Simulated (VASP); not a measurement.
# Si12CN16 (a cell with a defect) in VASP: notebook

The runs below take Si12CN16 (a cell with a defect) through relaxation of the atoms, with PBE.

Program: VASP 6.6.1. These are calculated values, not measurements. Logs are shortened: lines on timing, memory, paths and dates and some standing lists are left out, and cuts for length are marked.

## Step 1: The cell of the first run

The cell holds a defect, 29 atoms: a = 7.663 Å, b = 7.663 Å, c = 5.852 Å, α = 90.00°, β = 90.00°, γ = 120.00°.

## Step 2: Relaxation of the atoms, PBE

INCAR reads:

```
  ALGO = Normal
  EDIFF = 1E-7
  EDIFFG = -0.02
  ENCUT = 520
  GGA = PE
  IBRION = 2
  ISIF = 2
  ISMEAR = -1
  LASPH = T
  LCHARG = F
  LREAL = Auto
  LWAVE = F
  NELM = 60
  NSW = 90
  PREC = Accurate
  SIGMA = 0.01
```

KPOINTS reads:

```
Automatic mesh
0
Gamma
  1 1 1
  0.25 0.25 0.25
```

POSCAR reads:

```
Si12CN16
1.0
    7.6633883300      0.0000000000      0.0000000000
   -3.8316941700      6.6366889800      0.0000000000
    0.0000000000      0.0000000000      5.8522780000
Si N C
12 16 1
Direct
    0.2310993400      0.8249884700      0.3750000000
    0.4061108600      0.2310993400      0.1250000000
    0.8249884700      0.5938891400      0.1250000000
    0.1750115300      0.4061108600      0.3750000000
    0.5938891400      0.7689006600      0.3750000000
    0.7689006600      0.1750115300      0.1250000000
    0.2310993400      0.8249884700      0.8750000000
    0.4061108600      0.2310993400      0.6250000000
    0.8249884700      0.5938891400      0.6250000000
    0.1750115300      0.4061108600      0.8750000000
    0.5938891400      0.7689006600      0.8750000000
    0.7689006600      0.1750115300      0.6250000000
    0.3333333300      0.6666666700      0.3750000000
    0.6666666700      0.3333333300      0.1250000000
    0.9691753800      0.6699950300      0.3750000000
    0.2991803500      0.9691753800      0.1250000000
    0.6699950300      0.7008196500      0.1250000000
    0.3300049700      0.2991803500      0.3750000000
    0.0308246200      0.3300049700      0.1250000000
    0.7008196500      0.0308246200      0.3750000000
    0.3333333300      0.6666666700      0.8750000000
    0.6666666700      0.3333333300      0.6250000000
    0.9691753800      0.6699950300      0.8750000000
    0.2991803500      0.9691753800      0.6250000000
    0.6699950300      0.7008196500      0.6250000000
    0.3300049700      0.2991803500      0.8750000000
    0.0308246200      0.3300049700      0.6250000000
    0.7008196500      0.0308246200      0.8750000000
    0.0000000000      0.0000000000      0.0000000000
```

Potentials or basis: VASP PAW PBE potentials, release 64 (Si, N, C).

Started as:

```bash
$ cat potpaw_PBE.64/Si/POTCAR potpaw_PBE.64/N/POTCAR potpaw_PBE.64/C/POTCAR > POTCAR
$ mpirun -np 1 vasp_std > vasp.out
```

OUTCAR:

```text
EDIFF = 1E-7
   EDIFFG = -0.02
   ENCUT = 520
   GGA = PE
   IBRION = 2
   ISIF = 2
   ISMEAR = -1
   LASPH = T
   LREAL = Auto
   NELM = 60
   NSW = 90
   PREC = Accurate

 ion  position               nearest neighbor table
   1  0.231  0.825  0.375-  13 1.74  15 1.75  16 1.75  24 1.75   7 2.93   7 2.93   5 3.02   4 3.02
                             9 3.07   3 3.07   2 3.07   8 3.07
   2  0.406  0.231  0.125-  14 1.74  16 1.75  18 1.75  26 1.75   8 2.93   8 2.93   6 3.02   3 3.02
                            10 3.07   4 3.07   7 3.07   1 3.07
   3  0.825  0.594  0.125-  14 1.74  17 1.75  15 1.75  23 1.75   9 2.93   9 2.93   2 3.02   6 3.02
                            11 3.07   5 3.07   7 3.07   1 3.07
   4  0.175  0.406  0.375-  13 1.74  18 1.75  19 1.75  27 1.75  10 2.93  10 2.93   5 3.02   1 3.02
                             2 3.07   8 3.07  12 3.07   6 3.07
   5  0.594  0.769  0.375-  13 1.74  20 1.75  17 1.75  25 1.75  11 2.93  11 2.93   1 3.02   4 3.02
                             3 3.07   9 3.07  12 3.07   6 3.07
   6  0.769  0.175  0.125-  14 1.74  19 1.75  20 1.75  28 1.75  12 2.93  12 2.93   2 3.02   3 3.02
                             4 3.07  10 3.07   5 3.07  11 3.07
   7  0.231  0.825  0.875-  21 1.74  23 1.75  16 1.75  24 1.75   1 2.93   1 2.93  11 3.02  10 3.02
                             9 3.07   3 3.07   2 3.07   8 3.07
   8  0.406  0.231  0.625-  22 1.74  24 1.75  18 1.75  26 1.75   2 2.93   2 2.93  12 3.02   9 3.02
                             4 3.07  10 3.07   1 3.07   7 3.07
   9  0.825  0.594  0.625-  22 1.74  25 1.75  23 1.75  15 1.75   3 2.93   3 2.93   8 3.02  12 3.02
[... 8 lines left out ...]
  14  0.667  0.333  0.125-   6 1.74   3 1.74   2 1.74
  15  0.969  0.670  0.375-   1 1.75   3 1.75   9 1.75
  16  0.299  0.969  0.125-   2 1.75   1 1.75   7 1.75
  17  0.670  0.701  0.125-   3 1.75   5 1.75  11 1.75
  18  0.330  0.299  0.375-   4 1.75   2 1.75   8 1.75
[... 8 lines left out ...]
  27  0.031  0.330  0.625-  12 1.75  10 1.75   4 1.75
  28  0.701  0.031  0.875-  11 1.75   6 1.75  12 1.75
  29  0.000  0.000  0.000-

  LATTYP: Found a hexagonal cell.
 ALAT       =     7.6633883300
 C/A-ratio  =     0.7636671597

  Lattice vectors:

 A1 = (   7.6633883300,   0.0000000000,   0.0000000000)
 A2 = (  -3.8316941700,   6.6366889800,   0.0000000000)
 A3 = (   0.0000000000,   0.0000000000,   5.8522780000)

Analysis of symmetry for initial positions (statically):
=====================================================================
 Subroutine PRICEL returns:
 Original cell was already a primitive cell.

 Routine SETGRP: Setting up the symmetry group for a
 hexagonal supercell.

 Subroutine GETGRP returns: Found  6 space group operations
 (whereof  6 operations were pure point group operations)
 out of a pool of 24 trial point group operations.

The static configuration has the point symmetry S_6 .

Analysis of symmetry for dynamics (positions and initial velocities):
=====================================================================
 Subroutine PRICEL returns:
 Original cell was already a primitive cell.

 Routine SETGRP: Setting up the symmetry group for a
 hexagonal supercell.

 Subroutine GETGRP returns: Found  6 space group operations
 (whereof  6 operations were pure point group operations)
 out of a pool of 24 trial point group operations.

The dynamic configuration has the point symmetry S_6 .

 Subroutine INISYM returns: Found  6 space group operations
 (whereof  6 operations are pure point group operations),
 and found     1 'primitive' translations

----------------------------------------------------------------------------------------

                                     Primitive cell

  volume of cell :     297.6441

  direct lattice vectors                    reciprocal lattice vectors
     7.663388330  0.000000000  0.000000000     0.130490582  0.075338772  0.000000000
    -3.831694170  6.636688980  0.000000000     0.000000000  0.150677545  0.000000000
     0.000000000  0.000000000  5.852278000     0.000000000  0.000000000  0.170873632

[... 39 lines left out ...]
   GGA     = PE    functional components
   LHFCALC =     F    Hartree Fock is set to
   AEXX    =    0.0000 exact exchange contribution
   IVDW    =     0    specifies the selected vdW correction
   LEPSILON=     F    determine dielectric tensor
   LRPA    =     F    only Hartree local field effects (RPA)
 conjugate gradient relaxation of ions
 non-spin polarized calculation
  energy-cutoff  :      520.00
  volume of cell :      297.64
 maximum number of plane-waves:      8005
 NGX is ok and might be reduce to    60
   NGX = 29   NGY = 29   NGZ = 21

--------------------------------------- Ionic step        1  -------------------------------------------

 number of electron     131.9999988 magnetization

 Free energy of the ion-electron system (eV)
  ---------------------------------------------------
  ext. energy  EPLUGINS =         0.00000000
  ---------------------------------------------------
  free energy    TOTEN  =      -229.58140123 eV

  energy without entropy =     -229.58100379  energy(sigma->0) =     -229.58120251

------------------------ aborting loop because EDIFF is reached ----------------------------------------

  FORCE on cell =-STRESS in cart. coord.  units (eV):
  Direction    XX          YY          ZZ          XY          YZ          ZX
  --------------------------------------------------------------------------------------
  -------------------------------------------------------------------------------------
  Total        1.9608225      1.9608225      0.6200953     -0.0000000      0.0000000      0.0000000
  in kB       10.5548390     10.5548390      3.3378881     -0.0000002      0.0000000      0.0000000
  external PRESSURE =       8.1491887 kB  Pullay stress =       0.0000000 kB
[... 170 lines left out ...]
  FREE ENERGIE OF THE ION-ELECTRON SYSTEM (eV)
  ---------------------------------------------------
  free  energy   TOTEN  =      -229.6331022867 eV

  energy  without entropy=     -229.6330237152  energy(sigma->0) =     -229.63306300

[... ionic steps 4 to 9 ...]

--------------------------------------- Ionic step       10  -------------------------------------------

 number of electron     131.9999997 magnetization

------------------------ aborting loop because EDIFF is reached ----------------------------------------
[... 121 lines left out ...]
--------------------------------------- Ionic step       12  -------------------------------------------

 number of electron     131.9999999 magnetization

 Free energy of the ion-electron system (eV)
  ---------------------------------------------------
  ext. energy  EPLUGINS =         0.00000000
  ---------------------------------------------------
  free energy    TOTEN  =      -229.67258743 eV

  energy without entropy =     -229.67250485  energy(sigma->0) =     -229.67254614

 E-fermi :   9.0986     XC(G=0): -10.9900

 val. band max:        9.0217151491   @ k =   0.2500   0.2500   0.2500
 cond. band min:       9.1781685690   @ k =   0.2500   0.2500   0.2500
 fundamental gap:      0.1564534199
 Fermi energy:         9.0985666904

 k-point     1 :       0.2500    0.2500    0.2500
  band No.  band energies     occupation
      1     -10.8221      2.00000
      2     -10.3646      2.00000
      3     -10.2798      2.00000
      4      -9.5692      2.00000
      5      -9.2387      2.00000
      6      -9.2188      2.00000
[... 70 lines left out ...]
     77      12.8990      0.00000
     78      12.9878      0.00000

 k-point     2 :      -0.2500    0.5000    0.2500
  band No.  band energies     occupation
      1     -10.8217      2.00000
      2     -10.3626      2.00000
      3     -10.2806      2.00000
      4      -9.5723      2.00000
      5      -9.2670      2.00000
      6      -9.2038      2.00000
[... 70 lines left out ...]
     77      12.8877      0.00000
     78      12.9637      0.00000
 [bands above 78 left out]

------------------------ aborting loop because EDIFF is reached ----------------------------------------

  FORCE on cell =-STRESS in cart. coord.  units (eV):
  Direction    XX          YY          ZZ          XY          YZ          ZX
  --------------------------------------------------------------------------------------
  -------------------------------------------------------------------------------------
  Total        1.2306394      1.2306394      0.3439200     -0.0000000      0.0000000      0.0000000
  in kB        6.6243632      6.6243632      1.8512742     -0.0000001      0.0000000      0.0000000
  external PRESSURE =       5.0333335 kB  Pullay stress =       0.0000000 kB
[... 44 lines left out ...]
  FREE ENERGIE OF THE ION-ELECTRON SYSTEM (eV)
  ---------------------------------------------------
  free  energy   TOTEN  =      -229.6725874303 eV

  energy  without entropy=     -229.6725048471  energy(sigma->0) =     -229.67254614

 reached required accuracy - stopping structural energy minimisation
```

Run time: 13 min. Hardware: 1 thread of Intel Xeon Platinum 8375C at 2.90GHz (Ice Lake), shared host; peak memory 0.46 GiB.

What came out:

| Quantity | Value |
| --- | --- |
| Free energy | -229.6726 eV |
| Energy gained by relaxing | 3.1 meV/atom |
| Ionic steps | 12 |
| Pressure after relaxing | 0.5 GPa |
| Largest force after relaxing | 0.011 eV/Å |
| Band gap on the k mesh | 0.16 eV |

Forces in eV/Å, atoms in the order of the input:
```
Si   0.001  0.000  0.002
Si  -0.005  0.007 -0.008
Si   0.008  0.001 -0.008
Si   0.000  0.001  0.002
Si  -0.001 -0.001  0.002
Si  -0.003 -0.007 -0.008
Si   0.003  0.007  0.008
Si   0.001  0.001 -0.002
Si   0.000 -0.001 -0.002
Si  -0.008 -0.001  0.008
Si   0.005 -0.007  0.008
Si  -0.001  0.000 -0.002
N    0.000  0.000 -0.001
N    0.000  0.000 -0.002
N    0.002 -0.001  0.005
N    0.000  0.001  0.003
N    0.001 -0.001  0.003
N    0.000  0.002  0.005
N   -0.001  0.000  0.003
N   -0.002 -0.001  0.005
N    0.000  0.000  0.002
N    0.000  0.000  0.001
N    0.001  0.000 -0.003
N    0.002  0.001 -0.005
N    0.000 -0.002 -0.005
N   -0.001  0.001 -0.003
N   -0.002  0.001 -0.005
N    0.000 -0.001 -0.003
C    0.000  0.000  0.000
```

Stress tensor (GPa, compression positive):
```
0.66 0.00 0.00
0.00 0.66 0.00
0.00 0.00 0.19
```

Step by step:
```
step  energy change (eV)  largest force (eV/Å)  pressure (GPa)
   1              0.0000                0.5090            0.81
   2             -0.0188                0.6897            0.74
   3             -0.0517                0.2303            0.74
   4             -0.0806                0.1513            0.65
   5             -0.0829                0.1430            0.62
   6             -0.0851                0.1603            0.58
   7             -0.0872                0.0695            0.59
   8             -0.0889                0.0523            0.57
   9             -0.0894                0.0495            0.55
  10             -0.0904                0.0347            0.53
  11             -0.0907                0.0431            0.52
  12             -0.0912                0.0113            0.50
```

Final structure:
```yaml
crystal:
  lattice:
    - [7.66339, 0.00000, 0.00000]
    - [-3.83169, 6.63669, 0.00000]
    - [0.00000, 0.00000, 5.85228]
  atoms:
    - { symbol: Si, position: [0.23149, 0.82519, 0.37394] }
    - { symbol: Si, position: [0.40620, 0.23231, 0.12840] }
    - { symbol: Si, position: [0.82611, 0.59380, 0.12840] }
    - { symbol: Si, position: [0.17481, 0.40631, 0.37394] }
    - { symbol: Si, position: [0.59369, 0.76851, 0.37394] }
    - { symbol: Si, position: [0.76769, 0.17389, 0.12840] }
    - { symbol: Si, position: [0.23231, 0.82611, 0.87160] }
    - { symbol: Si, position: [0.40631, 0.23149, 0.62606] }
    - { symbol: Si, position: [0.82519, 0.59369, 0.62606] }
    - { symbol: Si, position: [0.17389, 0.40620, 0.87160] }
    - { symbol: Si, position: [0.59380, 0.76769, 0.87160] }
    - { symbol: Si, position: [0.76851, 0.17481, 0.62606] }
    - { symbol: N, position: [0.33333, 0.66667, 0.37176] }
    - { symbol: N, position: [0.66667, 0.33333, 0.12890] }
    - { symbol: N, position: [0.97018, 0.66746, 0.37756] }
    - { symbol: N, position: [0.30339, 0.96964, 0.12209] }
    - { symbol: N, position: [0.66625, 0.69661, 0.12209] }
    - { symbol: N, position: [0.33254, 0.30271, 0.37756] }
    - { symbol: N, position: [0.03036, 0.33375, 0.12209] }
    - { symbol: N, position: [0.69729, 0.02982, 0.37756] }
    - { symbol: N, position: [0.33333, 0.66667, 0.87110] }
    - { symbol: N, position: [0.66667, 0.33333, 0.62824] }
    - { symbol: N, position: [0.96964, 0.66625, 0.87791] }
    - { symbol: N, position: [0.30271, 0.97018, 0.62244] }
    - { symbol: N, position: [0.66746, 0.69729, 0.62244] }
    - { symbol: N, position: [0.33375, 0.30339, 0.87791] }
    - { symbol: N, position: [0.02982, 0.33254, 0.62244] }
    - { symbol: N, position: [0.69661, 0.03036, 0.87791] }
    - { symbol: C, position: [0.00000, 0.00000, 0.00000] }
```

Caveat: semilocal functionals underestimate gaps, and a narrow one can read as zero.

## Step 3: Relaxation of the atoms, PBE

INCAR reads:

```
SYSTEM = Si12CN16
ALGO     = Normal         ! electronic algorithm
EDIFF    = 1E-6           ! SCF threshold, eV
EDIFFG   = -0.02          ! ionic threshold
ENCUT    = 520            ! plane-wave cutoff, eV
GGA      = PE             ! functional
IBRION   = 2              ! ionic algorithm
ISIF     = 2              ! what is computed and relaxed
ISMEAR   = -1             ! smearing method
LASPH    = .TRUE.         ! aspherical terms in the spheres
LCHARG   = .FALSE.        ! write CHGCAR
LREAL    = Auto         
LWAVE    = .FALSE.        ! write WAVECAR
NELM     = 100            ! most SCF steps
NSW      = 90             ! ionic steps
PREC     = Accurate       ! precision mode
SIGMA    = 0.01           ! smearing width, eV
```

KPOINTS is that of step 2.

POSCAR reads:

```
Si12CN16
1.0
    7.6633883300      0.0000000000      0.0000000000
   -3.8316941700      6.6366889800      0.0000000000
    0.0000000000      0.0000000000      5.8522780000
Si N C
12 16 1
Direct
    0.2361055400      0.8280752400      0.3728193500
    0.4061108600      0.2310993400      0.1250000000
    0.8249884700      0.5938891400      0.1250000000
    0.1800403800      0.4114624900      0.3716843400
    0.5944470500      0.7659553700      0.3748556300
    0.7689006600      0.1750115300      0.1250000000
    0.2310993400      0.8249884700      0.8750000000
    0.4061108600      0.2310993400      0.6250000000
    0.8249884700      0.5938891400      0.6250000000
    0.1750115300      0.4061108600      0.8750000000
    0.5938891400      0.7689006600      0.8750000000
    0.7689006600      0.1750115300      0.6250000000
    0.3364351700      0.6687575500      0.3682205200
    0.6664965000      0.3339402700      0.1296471700
    0.9725200900      0.6747426800      0.3740051400
    0.2991803500      0.9691753800      0.1250000000
    0.6699950300      0.7008196500      0.1250000000
    0.3275665800      0.2966359100      0.3729646300
    0.0308246200      0.3300049700      0.1250000000
    0.6932277100      0.0257720300      0.3813069700
    0.3271882600      0.6557478600      0.8687922700
    0.6691061700      0.3340214600      0.6250095800
    0.9691753800      0.6699950300      0.8750000000
    0.2991803500      0.9691753800      0.6250000000
    0.6699950300      0.7008196500      0.6250000000
    0.3300049700      0.2991803500      0.8750000000
    0.0308246200      0.3300049700      0.6250000000
    0.7008196500      0.0308246200      0.8750000000
    0.0000000000      0.0000000000     -0.2500000000
```

Potentials or basis: VASP PAW PBE potentials, release 64 (Si, N, C).

Started as:

```bash
$ cat potpaw_PBE.64/Si/POTCAR potpaw_PBE.64/N/POTCAR potpaw_PBE.64/C/POTCAR > POTCAR
$ mpirun -np 1 vasp_std > vasp.out
```

Run time: 36 min. Hardware: 1 thread of Intel Xeon Platinum 8375C at 2.90GHz (Ice Lake), shared host; peak memory 0.49 GiB.

Results (log left out):

| Item | Value |
| --- | --- |
| Free energy | -229.6726 eV |
| Energy gained by relaxing | 10.8 meV/atom |
| Ionic steps | 17 |
| Pressure after relaxing | 0.5 GPa |
| Largest force after relaxing | 0.019 eV/Å |
| Band gap on the k mesh | 0.15 eV |

Forces on the atoms (eV/Å):
```
Si   0.006  0.010  0.006
Si  -0.006  0.005  0.008
Si  -0.003  0.001  0.002
Si   0.004  0.001  0.000
Si   0.011  0.007  0.000
Si  -0.003 -0.002  0.000
Si   0.000  0.003  0.001
Si  -0.001  0.005 -0.007
Si  -0.003  0.002 -0.005
Si   0.004 -0.001  0.001
Si   0.006 -0.013  0.001
Si  -0.005 -0.009 -0.004
N    0.001 -0.004 -0.001
N   -0.001  0.004 -0.003
N    0.003  0.005 -0.001
N   -0.004 -0.008  0.003
N   -0.003 -0.004  0.001
N    0.001  0.004  0.002
N    0.001  0.011  0.007
N   -0.009  0.001  0.000
N   -0.002 -0.019  0.001
N    0.002  0.008 -0.015
N    0.004 -0.004 -0.001
N   -0.001 -0.001  0.008
N    0.000  0.000  0.000
N    0.001 -0.002 -0.003
N   -0.001  0.008 -0.004
N   -0.001 -0.011  0.006
C   -0.001  0.005 -0.002
```

Stress tensor (GPa, compression positive):
```
 0.91  0.02 -0.01
 0.02  0.41  0.05
-0.01  0.05  0.18
```

The path:
```tsv
step	energy change (eV)	largest force (eV/Å)	pressure (GPa)
1	0.0000	2.9033	0.94
2	0.1109	3.0688	1.07
3	-0.2262	0.6155	0.69
4	-0.2704	0.5567	0.63
5	-0.2705	0.5288	0.63
6	-0.2980	0.2406	0.57
7	-0.2982	0.1955	0.57
8	-0.3049	0.2036	0.54
9	-0.3053	0.1447	0.54
10	-0.3086	0.0750	0.53
11	-0.3089	0.0985	0.52
12	-0.3111	0.0556	0.51
13	-0.3112	0.0697	0.51
14	-0.3119	0.0360	0.51
15	-0.3119	0.0307	0.51
16	-0.3121	0.0269	0.50
17	-0.3121	0.0194	0.50
```

Final structure:
```
Si N C
1.0
     7.66339    0.00000    0.00000
    -3.83169    6.63669    0.00000
     0.00000    0.00000    5.85228
Si N C
12 16 1
Direct
  0.23170 0.82503 0.37546
  0.40677 0.23138 0.12355
  0.82543 0.59386 0.12363
  0.17475 0.40570 0.37562
  0.59337 0.76812 0.37562
  0.76846 0.17449 0.12365
  0.23304 0.82613 0.87764
  0.40655 0.23220 0.62132
  0.82644 0.59433 0.62135
  0.17376 0.40535 0.87810
  0.59364 0.76743 0.87788
  0.76724 0.17358 0.62138
  0.33304 0.66610 0.37780
  0.66712 0.33344 0.12156
  0.97038 0.66751 0.37210
  0.30326 0.97011 0.12695
  0.66749 0.69721 0.12713
  0.33268 0.30234 0.37201
  0.02974 0.33203 0.12723
  0.69719 0.02950 0.37213
  0.33312 0.66603 0.87834
  0.66714 0.33368 0.62124
  0.97006 0.66750 0.87178
  0.30458 0.96964 0.62713
  0.66589 0.69626 0.62740
  0.33425 0.30332 0.87181
  0.03021 0.33224 0.62763
  0.69588 0.03006 0.87178
  0.99994 0.00055 0.75009
```

Levels at points of the mesh, in eV from the valence-band top:
```csv
k point,band 62,band 63,band 64,band 65,band 66,band 67,band 68,band 69,band 70,band 71
"(0.25, 0.25, 0.25)",-3.31,-3.09,-2.98,-2.79,-0.09,0.16,0.21,2.55,2.80,3.08
```

Caveat: semilocal functionals underestimate gaps, and a narrow one can read as zero.
